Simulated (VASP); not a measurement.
# Eu (Im-3m) in VASP: notebook, part 3 of 3

VASP 6.6.1.

## (6) Single point, PBEsol

This run uses another cell than the first one, of 15.90 Å³/atom.

INCAR

```
PREC = Accurate ; ENCUT = 600
EDIFF = 1E-6 ; ISMEAR = 0
SIGMA = 0.1 ; LREAL = False
LASPH = True ; NELM = 200
ALGO = Normal ; ISIF = 2
LWAVE = False ; LCHARG = False
GGA = PS ; NBANDS = 14
GGA_COMPAT = False ; LMAXMIX = 6
```

KPOINTS

```
regular mesh
0
Gamma
  18 18 18
```

POSCAR

```
Eu
1.0
   -1.5842041198      1.5842041198      1.5842041198
    1.5842041198     -1.5842041198      1.5842041198
    1.5842041198      1.5842041198     -1.5842041198
Eu
1
Direct
    0.0000000000      0.0000000000      0.0000000000
```

Potentials or basis: VASP PAW PBE potentials, release 64 (Eu).

Run with:

```console
$ cat potpaw_PBE.64/Eu/POTCAR > POTCAR
$ mpirun -np 1 vasp_std > vasp.out
```

OUTCAR:

```text
PREC = Accurate
   ENCUT = 600
   EDIFF = 1E-6
   ISMEAR = 0
   LREAL = False
   LASPH = True
   NELM = 200
   ISIF = 2
   GGA = PS

 ion  position               nearest neighbor table
   1  0.000  0.000  0.000-

  LATTYP: Found a body centered cubic cell.
 ALAT       =     3.1684082396

  Lattice vectors:

 A1 = (  -1.5842041198,   1.5842041198,   1.5842041198)
 A2 = (   1.5842041198,  -1.5842041198,   1.5842041198)
 A3 = (   1.5842041198,   1.5842041198,  -1.5842041198)

Analysis of symmetry for initial positions (statically):
=====================================================================
 Subroutine PRICEL returns:
 Original cell was already a primitive cell.

 Routine SETGRP: Setting up the symmetry group for a
 body centered cubic supercell.

 Subroutine GETGRP returns: Found 48 space group operations
 (whereof 48 operations were pure point group operations)
 out of a pool of 48 trial point group operations.

The static configuration has the point symmetry O_h .

Analysis of symmetry for dynamics (positions and initial velocities):
=====================================================================
 Subroutine PRICEL returns:
 Original cell was already a primitive cell.

 Routine SETGRP: Setting up the symmetry group for a
 body centered cubic supercell.

 Subroutine GETGRP returns: Found 48 space group operations
 (whereof 48 operations were pure point group operations)
 out of a pool of 48 trial point group operations.

The dynamic configuration has the point symmetry O_h .

 Subroutine INISYM returns: Found 48 space group operations
 (whereof 48 operations are pure point group operations),
 and found     1 'primitive' translations

----------------------------------------------------------------------------------------

                                     Primitive cell

[... 109 lines left out ...]
  volume/ion in A,a.u.               =      15.90       107.32
  Fermi-wavevector in a.u.,A,eV,Ry     =   1.673889  3.163192 38.122226  2.801905
  Thomas-Fermi vector in A             =   2.758781
   LORBIT       =      0    0 simple, 1 ext, 2 COOP (PROOUT), +10 PAW based schemes
   GGA     = PS    functional components
   LHFCALC =     F    Hartree Fock is set to
   AEXX    =    0.0000 exact exchange contribution
   IVDW    =     0    specifies the selected vdW correction
   LEPSILON=     F    determine dielectric tensor
   LRPA    =     F    only Hartree local field effects (RPA)
 non-spin polarized calculation
 Gauss-broadening in eV      SIGMA  =   0.10
  energy-cutoff  :      600.00
  volume of cell :       15.90
 maximum number of plane-waves:       555
 NGX is ok and might be reduce to    24

 number of electron      17.0000001 magnetization

 Free energy of the ion-electron system (eV)
  ---------------------------------------------------
  ext. energy  EPLUGINS =         0.00000000
  ---------------------------------------------------
  free energy    TOTEN  =        -5.10314955 eV

  energy without entropy =       -5.07175486  energy(sigma->0) =       -5.08745221

 E-fermi :   7.0230     XC(G=0): -14.1007

 val. band max:        7.0188832961   @ k =  -0.3889   0.5000   0.1667
 cond. band min:       7.0236556500   @ k =  -0.1667   0.2222   0.1111
 fundamental gap:      0.0047723539
 Fermi energy:         7.0230323523

 k-point     1 :       0.0000    0.0000    0.0000
  band No.  band energies     occupation
      1     -34.6337      2.00000
      2      -9.8420      2.00000
      3      -9.8420      2.00000
      4      -9.8420      2.00000
      5       4.7159      2.00000
      6       6.2240      2.00000
      7       6.2240      2.00000
      8       6.2240      2.00000
      9       7.3924      0.00000
     10       7.3924      0.00000
     11       7.3924      0.00000
     12       7.7730      0.00000
     13      10.1244      0.00000
     14      10.1244      0.00000
[... 377 lines left out ...]
      1     -33.2453      2.00000
      2     -15.4404      2.00000
      3     -11.9437      2.00000
      4     -10.3477      2.00000
      5       4.7455      2.00000
      6       6.2853      2.00000
      7       6.6157      2.00000
      8       6.6837      2.00000
      9       6.9452      1.72926
     10       7.2430      0.00186
     11       7.3345      0.00001
     12       7.4499      0.00000
     13       7.7744      0.00000
     14      13.9171      0.00000

 [... further k-points ...]
[... 5 lines left out ...]
  --------------------------------------------------------------------------------------
  -------------------------------------------------------------------------------------
  Total        0.8752087      0.8752087      0.8752087      0.0000000     -0.0000000      0.0000000
  in kB       88.1716205     88.1716205     88.1716205      0.0000000     -0.0000000      0.0000000
  external PRESSURE =      88.1716205 kB  Pullay stress =       0.0000000 kB

 VOLUME and BASIS-vectors are now :
 -----------------------------------------------------------------------------
  energy-cutoff  :      600.00
  volume of cell :       15.90
      direct lattice vectors                 reciprocal lattice vectors
    -1.584204120  1.584204120  1.584204120     0.000000000  0.315615894  0.315615894
     1.584204120 -1.584204120  1.584204120     0.315615894  0.000000000  0.315615894
     1.584204120  1.584204120 -1.584204120     0.315615894  0.315615894  0.000000000

 POSITION                                       TOTAL-FORCE (eV/Angst)
 -----------------------------------------------------------------------------------
      0.00000      0.00000      0.00000         0.000000      0.000000      0.000000
 -----------------------------------------------------------------------------------
    total drift:                                0.000000      0.000000      0.000000

  FREE ENERGIE OF THE ION-ELECTRON SYSTEM (eV)
  ---------------------------------------------------
  free  energy   TOTEN  =        -5.1031495522 eV

  energy  without entropy=       -5.0717548597  energy(sigma->0) =       -5.08745221
```

OSZICAR:

```text
N       E                     dE             d eps       ncg     rms          rms(c)
DAV:   1     0.767542244733E+02    0.76754E+02   -0.63065E+03  6676   0.605E+03
DAV:   2     0.603391948804E+00   -0.76151E+02   -0.67746E+02  7046   0.343E+02
DAV:   3    -0.780168607727E+01   -0.84051E+01   -0.76489E+01  8832   0.112E+02
DAV:   4    -0.890565918284E+01   -0.11040E+01   -0.10293E+01 10426   0.288E+01
[... 14 lines left out ...]
DAV:  19    -0.510318680135E+01    0.31664E-04   -0.14939E-05  9974   0.125E-01    0.239E+00
DAV:  20    -0.510316222564E+01    0.24576E-04   -0.11525E-05  6592   0.154E-01    0.117E+00
DAV:  21    -0.510315129647E+01    0.10929E-04   -0.11706E-05  8378   0.141E-01    0.369E-01
DAV:  22    -0.510314968851E+01    0.16080E-05   -0.20143E-06  4206   0.599E-02    0.425E-02
DAV:  23    -0.510314955222E+01    0.13629E-06   -0.56560E-07  3852   0.295E-02
   1 F= -.51031496E+01 E0= -.50874522E+01  d E =-.313947E-01
```

Run time: 68 s. Hardware: 1 thread of Intel Xeon 8481C, shared host; peak memory 0.21 GiB.

What came out:

```
Free energy            : -5.1031 eV
Pressure               : 8.8 GPa
Band gap on the k mesh : zero (an odd number of electrons rules out a gap without spin polarisation)
```

Caveat: the cell stands under pressure; the PAW data sets were made with another functional, which shifts forces and pressure a little; spin-orbit coupling is left out, which moves the levels of the heavy elements; semilocal functionals describe open f shells poorly, which spoils levels, moments and volumes. Spin polarisation is off, so any magnetic state and its effect on volume and gap are missing.

## (7) Summary

| task | cell | gap on the mesh (eV) | pressure (GPa) |
| --- | --- | --- | --- |
| relaxation of cell and atoms | relaxed to 25 GPa from a = 2.635 Å, angles 109.5°, 1 atom | none | 25.0 |
| single point | a = 2.704 Å, angles 109.5°, 1 atom | none | 14.1 |
| single point | a = 2.635 Å, angles 109.5°, 1 atom | none | 27.2 |
| relaxation of cell and atoms | relaxed to 18.75 GPa from a = 2.666 Å, angles 109.5°, 1 atom | none | 18.7 |
| single point | a = 2.744 Å, angles 109.5°, 1 atom | none | 8.8 |

Alike in all rows: level PBEsol; potentials or basis VASP PAW PBE potentials, release 64 (Eu); no spin polarisation; k mesh 18 × 18 × 18; cutoff (eV) 600; smearing gaussian 0.1 eV.

Caveats: the PAW data sets were made with another functional, which shifts forces and pressure a little; spin-orbit coupling is left out, which moves the levels of the heavy elements; semilocal functionals describe open f shells poorly, which spoils levels, moments and volumes; the cell stands under pressure (at least some runs); the cell is relaxed towards a set pressure, so the run minimises the enthalpy, not the energy (at least some runs).

Total energies depend on the potentials used, so only differences within one code and one set of settings carry meaning.
